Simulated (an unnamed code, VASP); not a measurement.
**One calculation of BaC3, two programs**

INCAR

```
PREC = Accurate
ENCUT = 600
EDIFF = 1E-7
ISMEAR = 0
SIGMA = 0.1
LREAL = False
LASPH = True
NELM = 80
ALGO = Normal
ISIF = 3
LWAVE = False
LCHARG = False
GGA = PE
IBRION = 2
NSW = 90
EDIFFG = -0.04
```

Contents of KPOINTS:

```
regular mesh
0
Gamma
  6 6 4
```

POSCAR

```
BaC3
1.0
    5.6060572097      0.0000000000      0.0000000000
   -2.8030286049      4.8549879587      0.0000000000
    0.0000000000      0.0000000000      4.4997258823
Ba C
2 6
Direct
    0.3333333333      0.6666666667      0.2500000000
    0.6666666667      0.3333333333      0.7500000000
    0.8330000000      0.6660000000      0.2500000000
    0.1670000000      0.8330000000      0.7500000000
    0.3340000000      0.1670000000      0.2500000000
    0.1670000000      0.3340000000      0.7500000000
    0.8330000000      0.1670000000      0.2500000000
    0.6660000000      0.8330000000      0.7500000000
```

Input for the unnamed code:

```yaml
crystal:
  lattice:
    - [5.6060572097, 0.0, 0.0]
    - [-2.8030286049, 4.8549879587, 0.0]
    - [0.0, 0.0, 4.4997258823]
  atoms:
    - { symbol: Ba, position: [0.3333333333, 0.6666666667, 0.25] }
    - { symbol: Ba, position: [0.6666666667, 0.3333333333, 0.75] }
    - { symbol: C, position: [0.833, 0.666, 0.25] }
    - { symbol: C, position: [0.167, 0.833, 0.75] }
    - { symbol: C, position: [0.334, 0.167, 0.25] }
    - { symbol: C, position: [0.167, 0.334, 0.75] }
    - { symbol: C, position: [0.833, 0.167, 0.25] }
    - { symbol: C, position: [0.666, 0.833, 0.75] }
basis:
  ecutwfc: 420
kpoints:
  mp_grid: { grid: [6, 6, 4] }
hamiltonian:
  xc: pbe
scf:
  occupations: { method: gaussian, width: 0.1 }
  lower_state_search: "off"
output:
  forces: true
  stress: true
  eigenvalues: true
relax:
  adjacent_minimum: "off"
  f_tol: 0.04
  max_steps: 70
  cell: { stress_tol: 0.4 }
```

Alike in both runs: task relaxation of cell and atoms; functional PBE; k mesh 6 × 6 × 4; occupations gaussian, width 0.1 eV; no spin polarisation.

|  | VASP | unnamed code |
| --- | --- | --- |
| version | VASP 6.6.1 | unnamed code |
| potentials or method | VASP PAW PBE potentials, release 64 (Ba_sv, C) | scalar-relativistic, plane waves, PAW |
| plane-wave cutoff (eV) | 600 | 420 |
| valence electrons in the cell | 44 | 44 |

```csv
,VASP,unnamed code,unnamed code less VASP
"gap on the k mesh at the Fermi level, each at its own relaxed structure (eV)",1.09,1.21,+0.123
relaxed volume (Å³/atom),20.47,20.84,+0.366
relaxed length of the cell vector where the two differ most in proportion (Å),6.077,6.270,+0.1928
```

Neither program's run includes spin-orbit coupling. Noted on VASP's run: the volume moved by over 15 %.

How long it took:

- unnamed code: 141 s of wall time on 1 thread of an Arm Neoverse V1, started by `dft run input.yaml --threads 1 --pin off --max-ram 2560MiB --backend cpu --events-out ev --progress --plain --runs-dir out`.

Each run was timed once on a host shared with other jobs, which can slow it. The unnamed code's time covers its whole relaxation, of 23 steps. The unnamed code was a development build.
